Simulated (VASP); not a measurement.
# TbBOs (P4/mmm) in VASP: notebook

The runs below take TbBOs through relaxation of cell and atoms, single point, with PBE.

Program: VASP 6.6.1. These are calculated values, not measurements. Logs are shortened: lines on timing, memory, paths and dates and some standing lists are left out, and cuts for length are marked.

## (1) The cell of the first run

Symmetry: P4/mmm, No. 123, tetragonal system. Conventional cell: a = 3.982 Å, b = 3.982 Å, c = 2.279 Å, α = 90.00°, β = 90.00°, γ = 90.00°. Within 1.5 Å of Tb (site symmetry 4/mmm) lie 2 B at 1.14 Å. B (site symmetry 4/mmm) has 2 Tb at 1.14 Å within 1.5 Å. Within 3.1 Å of Os (site symmetry 4/mmm) lie 2 Os at 2.28 Å and 4 B at 2.82 Å and 8 Tb at 3.04 Å.

The cell was generated, and may not be a known phase.

## (2) Relaxation of cell and atoms, PBE

The input, INCAR:

```
PREC     = Accurate       # precision mode
ENCUT    = 600            # plane-wave cutoff, eV
EDIFF    = 1E-7           # SCF threshold, eV
ISMEAR   = 0              # smearing method
SIGMA    = 0.1            # smearing width, eV
LREAL    = F              # projectors in reciprocal space
LASPH    = T              # aspherical terms in the spheres
NELM     = 200            # most SCF steps
ALGO     = Normal         # electronic algorithm
ISIF     = 3              # what is computed and relaxed
LWAVE    = F              # write WAVECAR
LCHARG   = F              # write CHGCAR
GGA      = PE             # functional
IBRION   = 2              # ionic algorithm
NSW      = 90             # ionic steps
EDIFFG   = -0.04          # ionic threshold
GGA_COMPAT= F            
NELMIN   = 4            
LMAXMIX  = 6              # l up to which the mixer works
```

The input, KPOINTS:

```
Automatic mesh
0
Gamma
  4 4 8
```

The input, POSCAR:

```
TbBOs
1.0
    3.9817505800      0.0000000000      0.0000000000
    0.0000000000      3.9817505800      0.0000000000
    0.0000000000      0.0000000000      2.2786288500
Tb B Os
1 1 1
Direct
    0.5000000000      0.5000000000      0.0000000000
    0.5000000000      0.5000000000      0.5000000000
    0.0000000000      0.0000000000      0.5000000000
```

Potentials or basis: VASP PAW PBE potentials, release 64 (Tb_3, B, Os), 4f in core.

On the command line:

```console
cat potpaw_PBE.64/Tb_3/POTCAR potpaw_PBE.64/B/POTCAR potpaw_PBE.64/Os/POTCAR > POTCAR
mpirun -np 1 vasp_std > vasp.out
```

OUTCAR:

```text
PREC = Accurate
   ENCUT = 600
   EDIFF = 1E-7
   ISMEAR = 0
   LREAL = F
   LASPH = T
   NELM = 200
   ISIF = 3
   GGA = PE
   IBRION = 2
   NSW = 90
   EDIFFG = -0.04
   NELMIN = 4

 ion  position               nearest neighbor table
   1  0.500  0.500  0.000-   2 1.14   2 1.14   3 3.04   3 3.04   3 3.04   3 3.04   3 3.04   3 3.04
                             3 3.04   3 3.04
   2  0.500  0.500  0.500-   1 1.14   1 1.14
   3  0.000  0.000  0.500-   1 3.04   1 3.04   1 3.04   1 3.04   1 3.04   1 3.04   1 3.04   1 3.04

 -----------------------------------------------------------------------------
|                                                                             |
|           W    W    AA    RRRRR   N    N  II  N    N   GGGG   !!!           |
|           W    W   A  A   R    R  NN   N  II  NN   N  G    G  !!!           |
|           W    W  A    A  R    R  N N  N  II  N N  N  G       !!!           |
|           W WW W  AAAAAA  RRRRR   N  N N  II  N  N N  G  GGG   !            |
|           WW  WW  A    A  R   R   N   NN  II  N   NN  G    G                |
|           W    W  A    A  R    R  N    N  II  N    N   GGGG   !!!           |
|                                                                             |
|     The distance between some ions is very small. Please check the          |
|     nearest-neighbor list in the OUTCAR file.                               |
|     I HOPE YOU KNOW WHAT YOU ARE DOING!                                     |
|                                                                             |
 -----------------------------------------------------------------------------

  LATTYP: Found a simple tetragonal cell.
 ALAT       =     3.9817505800
 C/A-ratio  =     0.5722681027

  Lattice vectors:

 A1 = (   3.9817505800,   0.0000000000,   0.0000000000)
 A2 = (   0.0000000000,   3.9817505800,   0.0000000000)
 A3 = (   0.0000000000,   0.0000000000,   2.2786288500)

Analysis of symmetry for initial positions (statically):
=====================================================================
 Subroutine PRICEL returns:
 Original cell was already a primitive cell.

 Routine SETGRP: Setting up the symmetry group for a
 simple tetragonal supercell.

 Subroutine GETGRP returns: Found 16 space group operations
 (whereof 16 operations were pure point group operations)
 out of a pool of 16 trial point group operations.

The static configuration has the point symmetry D_4h.

Analysis of symmetry for dynamics (positions and initial velocities):
=====================================================================
 Subroutine PRICEL returns:
 Original cell was already a primitive cell.

 Routine SETGRP: Setting up the symmetry group for a
 simple tetragonal supercell.

 Subroutine GETGRP returns: Found 16 space group operations
 (whereof 16 operations were pure point group operations)
 out of a pool of 16 trial point group operations.

The dynamic configuration has the point symmetry D_4h.

 Subroutine INISYM returns: Found 16 space group operations
 (whereof 16 operations are pure point group operations),
 and found     1 'primitive' translations

----------------------------------------------------------------------------------------

                                     Primitive cell

  volume of cell :      36.1262

  direct lattice vectors                    reciprocal lattice vectors
     3.981750580  0.000000000  0.000000000     0.251145816  0.000000000  0.000000000
     0.000000000  3.981750580  0.000000000     0.000000000  0.251145816  0.000000000
     0.000000000  0.000000000  2.278628850     0.000000000  0.000000000  0.438860414

  length of vectors
     3.981750580  3.981750580  2.278628850     0.251145816  0.251145816  0.438860414

  position of ions in fractional coordinates (direct lattice)
     0.500000000  0.500000000  0.000000000
     0.500000000  0.500000000  0.500000000
     0.000000000  0.000000000  0.500000000

  ion indices of the primitive-cell ions
   primitive index   ion index
                 1           1
                 2           2
                 3           3

----------------------------------------------------------------------------------------

 KPOINTS: Automatic mesh

Automatic generation of k-mesh.
 Grid dimensions read from file:
 generate k-points for:    4    4    8

 Generating k-lattice:

  Cartesian coordinates                     Fractional coordinates (reciprocal lattice)
     0.062786454  0.000000000  0.000000000     0.250000000  0.000000000  0.000000000
     0.000000000  0.062786454  0.000000000     0.000000000  0.250000000  0.000000000
     0.000000000  0.000000000  0.054857552     0.000000000  0.000000000  0.125000000

  Length of vectors
     0.062786454  0.062786454  0.054857552

  Shift w.r.t. Gamma in fractional coordinates (k-lattice)
     0.000000000  0.000000000  0.000000000

 Subroutine IBZKPT returns following result:
 ===========================================

 Found     30 irreducible k-points:

 Following reciprocal coordinates:
            Coordinates               Weight
  0.000000  0.000000  0.000000      1.000000
  0.250000  0.000000  0.000000      4.000000
  0.500000  0.000000  0.000000      2.000000
  0.250000  0.250000  0.000000      4.000000
  0.500000  0.250000  0.000000      4.000000
  0.500000  0.500000  0.000000      1.000000
[... 16 lines left out ...]
  0.500000  0.250000  0.375000      8.000000
  0.500000  0.500000  0.375000      2.000000
 [... further k-points ...]
   k-points           NKPTS =     30   k-points in BZ     NKDIM =     30   number of bands    NBANDS=     14
   number of dos      NEDOS =    301   number of ions     NIONS =      3
   total plane-waves  NPLWV =  18432
   dimension x,y,z NGX =    32 NGY =   32 NGZ =   18
   dimension x,y,z NGXF=    64 NGYF=   64 NGZF=   36
   ions per type =               1   1   1
   NGX,Y,Z   is equivalent  to a cutoff of  13.36, 13.36, 13.13 a.u.
   NGXF,Y,Z  is equivalent  to a cutoff of  26.72, 26.72, 26.27 a.u.
 SYSTEM =  unknown system
   PREC   = accura    normal or accurate (medium, high low for compatibility)
   ISTART =      0    job   : 0-new  1-cont  2-samecut
   ICHARG =      2    charge: 1-file 2-atom 10-const
   ISPIN  =      1    spin polarized calculation?
   LNONCOLLINEAR =      F non collinear calculations
   LSORBIT =      F    spin-orbit coupling
   LASPH  =      T    aspherical Exc in radial PAW
   ENCUT  =  600.0 eV  44.10 Ry    6.64 a.u.   7.95  7.95  4.55*2*pi/ulx,y,z
   NELM   =    200;   NELMIN=  4; NELMDL= -5     # of ELM steps
   EDIFF  = 0.1E-06   stopping-criterion for ELM
   LREAL  =      F    real-space projection
   EDIFFG = -.4E-01   stopping-criterion for IOM
   NSW    =     90    number of steps for IOM
   IBRION =      2    ionic relax: 0-MD 1-quasi-New 2-CG
   NFREE  =      1    steps in history (QN), initial steepest desc. (CG)
   ISIF   =      3    stress and relaxation
   ISYM   =      2    0-nonsym 1-usesym 2-fastsym
   POTIM  = 0.5000    time-step for ionic-motion
   TEBEG  =    0.0;   TEEND  =   0.0 temperature during run
   PSTRESS=    0.0 pullay stress
   NELECT =      20.0000    total number of electrons
   NUPDOWN=      -1.0000    fix difference up-down
   EMIN   =  10.00;   EMAX   =-10.00  energy-range for DOS
   EFERMI =   0.00;   METHOD = LEGACY
   ISMEAR =     0;   SIGMA  =   0.10  broadening in eV -4-tet -1-fermi 0-gaus
   EFERMI_NEDOS =   21; number of points for ismear=-14 and -15
   IALGO  =     38    algorithm
   IMIX   =      4    mixing-type and parameters
     AMIX     =   0.40;   BMIX     =  1.00
     AMIX_MAG =   1.60;   BMIX_MAG =  1.00
  volume/ion in A,a.u.               =      12.04        81.26
  Fermi-wavevector in a.u.,A,eV,Ry     =   1.344242  2.540250 24.585560  1.806988
  Thomas-Fermi vector in A             =   2.472252
   LORBIT       =      0    0 simple, 1 ext, 2 COOP (PROOUT), +10 PAW based schemes
   GGA     = PE    functional components
   LHFCALC =     F    Hartree Fock is set to
   AEXX    =    0.0000 exact exchange contribution
   IVDW    =     0    specifies the selected vdW correction
   LEPSILON=     F    determine dielectric tensor
   LRPA    =     F    only Hartree local field effects (RPA)
 conjugate gradient relaxation of ions
 non-spin polarized calculation
 Gauss-broadening in eV      SIGMA  =   0.10
  energy-cutoff  :      600.00
  volume of cell :       36.13
 maximum number of plane-waves:      1224
 NGX is ok and might be reduce to    32

--------------------------------------- Ionic step        1  -------------------------------------------

 number of electron      20.0000000 magnetization

 Free energy of the ion-electron system (eV)
  ---------------------------------------------------
  ext. energy  EPLUGINS =         0.00000000
  ---------------------------------------------------
  free energy    TOTEN  =        39.43347800 eV

  energy without entropy =       39.44655231  energy(sigma->0) =       39.44001515

------------------------ aborting loop because EDIFF is reached ----------------------------------------

  FORCE on cell =-STRESS in cart. coord.  units (eV):
  Direction    XX          YY          ZZ          XY          YZ          ZX
  --------------------------------------------------------------------------------------
  -------------------------------------------------------------------------------------
  Total        3.6422903      3.6422903    255.7682599      0.0000000      0.0000000      0.0000000
  in kB      161.5338145    161.5338145  11343.1985884      0.0000000      0.0000000      0.0000000
  external PRESSURE =    3888.7554058 kB  Pullay stress =       0.0000000 kB
[... 917 lines left out ...]
      3     -19.9513      2.00000
      4      -2.7113      2.00000
      5       0.1523      2.00000
      6       0.1523      2.00000
      7       1.2314      2.00000
      8       1.2507      2.00000
      9       1.2507      2.00000
     10       1.5331      2.00000
     11       2.3998      0.66484
     12       2.6412      0.00012
     13       3.7625      0.00000
     14       3.9627      0.00000

 [... further k-points ...]

[... ionic steps 4 to 13 ...]

--------------------------------------- Ionic step       14  -------------------------------------------

 number of electron      20.0000024 magnetization

------------------------ aborting loop because EDIFF is reached ----------------------------------------
[... 69 lines left out ...]
--------------------------------------- Ionic step       16  -------------------------------------------

 number of electron      20.0000017 magnetization

 Free energy of the ion-electron system (eV)
  ---------------------------------------------------
  ext. energy  EPLUGINS =         0.00000000
  ---------------------------------------------------
  free energy    TOTEN  =       -21.95371196 eV

  energy without entropy =      -21.94031254  energy(sigma->0) =      -21.94701225

 E-fermi :   6.3965     XC(G=0): -12.1578

 val. band max:        6.3833133791   @ k =   0.5000   0.0000   0.5000
 cond. band min:       6.4212474406   @ k =   0.5000   0.0000   0.3750
 fundamental gap:      0.0379340615
 Fermi energy:         6.3964507811
[... 438 lines left out ...]
  FREE ENERGIE OF THE ION-ELECTRON SYSTEM (eV)
  ---------------------------------------------------
  free  energy   TOTEN  =       -21.9537119637 eV

  energy  without entropy=      -21.9403125418  energy(sigma->0) =      -21.94701225

 reached required accuracy - stopping structural energy minimisation
```

Run time: 2.4 min. Hardware: 1 thread of Intel Xeon 6975P-C (Granite Rapids), shared host; peak memory 0.18 GiB.

What came out:

```
Free energy                           : -21.9537 eV
Relaxed volume                        : 15.06 Å³/atom
Relaxed cell                          : a = 3.057 Å, b = 3.057 Å, c = 4.833 Å, α = 90.00°, β = 90.00°, γ = 90.00°
Space group after relaxing (to 0.1 Å) : P4/mmm (No. 123)
Pressure after relaxing               : -0.1 GPa
Band gap on the k mesh                : zero (bands 10 and 11 overlap by 2.32 eV)
```

Final structure:
```xyz
3
Lattice="3.0573 0.0000 0.0000 0.0000 3.0573 0.0000 0.0000 0.0000 4.8327" Properties=species:S:1:pos:R:3 pbc="T T T"
Tb    1.5286    1.5286    4.8327
B     1.5286    1.5286    2.4164
Os    0.0000    0.0000    2.4164
```

Caveat: the k points lie up to 0.51 Å⁻¹ apart in the final cell, too coarse for converged energies and pressures of a metal; the volume moved by over 15 % at a fixed basis, so the end points are rough; spin-orbit coupling is left out, which moves the levels of the heavy elements; the 4f electrons are frozen in the core, so they carry no moment and show no levels.

## (3) Relaxation of cell and atoms, PBE

This run uses another cell than the first one, of 15.75 Å³/atom.

The input, INCAR:

```
  PREC = Accurate
  ENCUT = 600
  EDIFF = 1E-7
  ISMEAR = 0
  SIGMA = 0.1
  LREAL = False
  LASPH = True
  NELM = 200
  ALGO = Normal
  ISIF = 3
  LWAVE = False
  LCHARG = False
  GGA = PE
  IBRION = 2
  NSW = 90
  EDIFFG = -0.04
  GGA_COMPAT = False
  NELMIN = 4
  LMAXMIX = 6
```

The input, KPOINTS:

```
regular mesh
0
Gamma
  6 6 4
```

The input, POSCAR:

```
TbBOs
1.0
    3.0360940861      0.0000000000      0.0000000000
    0.0000000000      3.0360940861      0.0000000000
    0.0000000000      0.0000000000      5.1270149503
Tb B Os
1 1 1
Direct
    0.5000000000      0.5000000000      0.0000000000
    0.5000000000      0.5000000000      0.5000000000
    0.0000000000      0.0000000000      0.5000000000
```

Potentials or basis: VASP PAW PBE potentials, release 64 (Tb_3, B, Os), 4f in core.

On the command line:

```console
cat potpaw_PBE.64/Tb_3/POTCAR potpaw_PBE.64/B/POTCAR potpaw_PBE.64/Os/POTCAR > POTCAR
mpirun -np 1 vasp_std > vasp.out
```

Wall time 44 s (1 thread of Intel Xeon 6975P-C (Granite Rapids), shared host); peak memory 0.19 GiB.

It converged, with:

* Free energy: -22.6546 eV
* Relaxed volume: 15.94 Å³/atom
* Relaxed cell: a = 3.030 Å, b = 3.030 Å, c = 5.208 Å, α = 90.00°, β = 90.00°, γ = 90.00°
* Space group after relaxing (to 0.1 Å): P4/mmm (No. 123)
* Energy gained by relaxing: 3.2 meV/atom
* Ionic steps: 6
* Pressure after relaxing: 0.0 GPa
* Band gap on the k mesh: zero (bands 10 and 11 overlap by 2.56 eV)

Stress tensor (GPa, compression positive):
```
 0.01  0.00  0.00
 0.00  0.01  0.00
 0.00  0.00 -0.07
```

Step by step:
```csv
step,energy change (eV),largest force (eV/Å),pressure (GPa),volume (Å³)
1,0.0000,0.0000,1.24,47.26
2,-0.0087,0.0000,-0.81,48.09
3,-0.0095,0.0000,-0.35,47.89
4,-0.0095,0.0000,-0.40,47.91
5,-0.0093,0.0000,0.51,47.68
6,-0.0097,0.0000,-0.02,47.81
```

Final structure:
```yaml
crystal:
  lattice:
    - [3.02986, 0.00000, 0.00000]
    - [0.00000, 3.02986, 0.00000]
    - [0.00000, 0.00000, 5.20829]
  atoms:
    - { symbol: Tb, position: [0.50000, 0.50000, 0.00000] }
    - { symbol: B, position: [0.50000, 0.50000, 0.50000] }
    - { symbol: Os, position: [0.00000, 0.00000, 0.50000] }
```

Levels at points of the mesh, in eV from the Fermi level:
| k point | band 7 | band 8 | band 9 | band 10 | band 11 | band 12 | band 13 | band 14 |
| --- | --- | --- | --- | --- | --- | --- | --- | --- |
| (0.00, 0.00, 0.00) | -2.28 | -1.50 | -1.25 | -1.25 | -0.35 | 0.04 | 1.30 | 1.30 |
| (0.50, 0.00, 0.00) | -4.64 | -2.10 | -1.43 | -0.69 | -0.26 | 0.60 | 3.80 | 4.41 |
| (0.50, 0.50, 0.00) | -3.52 | -2.68 | -2.68 | 0.61 | 0.79 | 0.84 | 3.23 | 3.23 |
| (0.00, 0.00, 0.50) | -2.28 | -1.91 | -1.49 | -1.02 | -1.02 | -0.56 | 0.86 | 0.86 |
| (0.50, 0.00, 0.50) | -5.47 | -2.91 | -0.82 | -0.09 | 0.45 | 1.39 | 2.85 | 4.26 |
| (0.50, 0.50, 0.50) | -3.08 | -3.08 | -2.25 | -1.60 | -1.26 | 0.61 | 2.78 | 2.78 |

Caveat: spin-orbit coupling is left out, which moves the levels of the heavy elements; the 4f electrons are frozen in the core, so they carry no moment and show no levels. Spin polarisation is off, so any magnetic state and its effect on volume and gap are missing.

## (4) Single point, PBE, collinear spin

This run uses another cell than the first one, of 15.86 Å³/atom.

The input, INCAR:

```
SYSTEM = TbBOs
PREC = Accurate ; ENCUT = 600
EDIFF = 1E-6 ; ISMEAR = 0
SIGMA = 0.1 ; LREAL = .False.
LASPH = .True. ; NELM = 200
ALGO = Normal ; ISIF = 2
LWAVE = .False. ; LCHARG = .True.
ISPIN = 2 ; MAGMOM = 0 0 1
LORBIT = 11 ; LMAXMIX = 6
GGA = PE ; LELF = .True.
LVHAR = .True. ; NBANDS = 21
GGA_COMPAT = .False.
```

The input, KPOINTS:

```
Automatic mesh
0
Gamma
  6 6 4
  0 0 0
```

The input, POSCAR:

```
TbBOs
1.0
    3.0257849957      0.0000000000      0.0000000000
    0.0000000000      3.0257849957      0.0000000000
    0.0000000000      0.0000000000      5.1960017955
Tb B Os
1 1 1
Direct
    0.5000000000      0.5000000000      0.0000000000
    0.5000000000      0.5000000000      0.5000000000
    0.0000000000      0.0000000000      0.5000000000
```

On the command line:

```console
cat potpaw_PBE.64/Tb_3/POTCAR potpaw_PBE.64/B/POTCAR potpaw_PBE.64/Os/POTCAR > POTCAR
mpirun -np 1 vasp_std > vasp.out
```

It took 30 s on 1 thread of Intel Xeon 6975P-C (Granite Rapids), shared host; peak memory 0.22 GiB.

It converged, with:

| Property | Result |
| --- | --- |
| Free energy | -22.6541 eV |
| Pressure | 0.8 GPa |
| Band gap on the k mesh | zero (filled and empty bands overlap) |
| Net moment | 0.00 μB per cell |
| Valence electrons inside the program's atomic spheres | Tb 8.26; B 1.87; Os 7.41 |

Stress tensor (GPa, compression positive):
```
0.82 0.00 0.00
0.00 0.82 0.00
0.00 0.00 0.69
```

Levels at points of the mesh, in eV from the Fermi level:
Spin up:
| k point | band 7 | band 8 | band 9 | band 10 | band 11 | band 12 | band 13 | band 14 |
| --- | --- | --- | --- | --- | --- | --- | --- | --- |
| (0.00, 0.00, 0.00) | -2.28 | -1.50 | -1.26 | -1.26 | -0.35 | 0.05 | 1.30 | 1.30 |
| (0.50, 0.00, 0.00) | -4.66 | -2.11 | -1.45 | -0.69 | -0.26 | 0.61 | 3.81 | 4.43 |
| (0.50, 0.50, 0.00) | -3.55 | -2.69 | -2.69 | 0.62 | 0.79 | 0.85 | 3.25 | 3.25 |
| (0.00, 0.00, 0.50) | -2.28 | -1.92 | -1.50 | -1.03 | -1.03 | -0.57 | 0.85 | 0.85 |
| (0.50, 0.00, 0.50) | -5.50 | -2.92 | -0.83 | -0.09 | 0.46 | 1.40 | 2.86 | 4.28 |
| (0.50, 0.50, 0.50) | -3.10 | -3.10 | -2.27 | -1.62 | -1.27 | 0.62 | 2.79 | 2.79 |
Spin down:
```
           k point  band 7  band 8  band 9  band 10  band 11  band 12  band 13  band 14
(0.00, 0.00, 0.00)   -2.28   -1.50   -1.26    -1.26    -0.35     0.05     1.30     1.30
(0.50, 0.00, 0.00)   -4.66   -2.11   -1.45    -0.69    -0.26     0.61     3.81     4.43
(0.50, 0.50, 0.00)   -3.55   -2.69   -2.69     0.62     0.79     0.85     3.25     3.25
(0.00, 0.00, 0.50)   -2.28   -1.92   -1.50    -1.03    -1.03    -0.57     0.85     0.85
(0.50, 0.00, 0.50)   -5.50   -2.93   -0.83    -0.09     0.46     1.40     2.86     4.28
(0.50, 0.50, 0.50)   -3.10   -3.10   -2.27    -1.62    -1.27     0.62     2.79     2.79
```

Caveat: the magnetic or orbital state may not be the lowest; the moments typed at the start vanished in this run; spin-orbit coupling is left out, which moves the levels of the heavy elements; the 4f electrons are frozen in the core, so they carry no moment and show no levels.

(Continued in part 2 of 2.)

The gap in the log of VASP goes by the Fermi energy; the results here count the filled bands.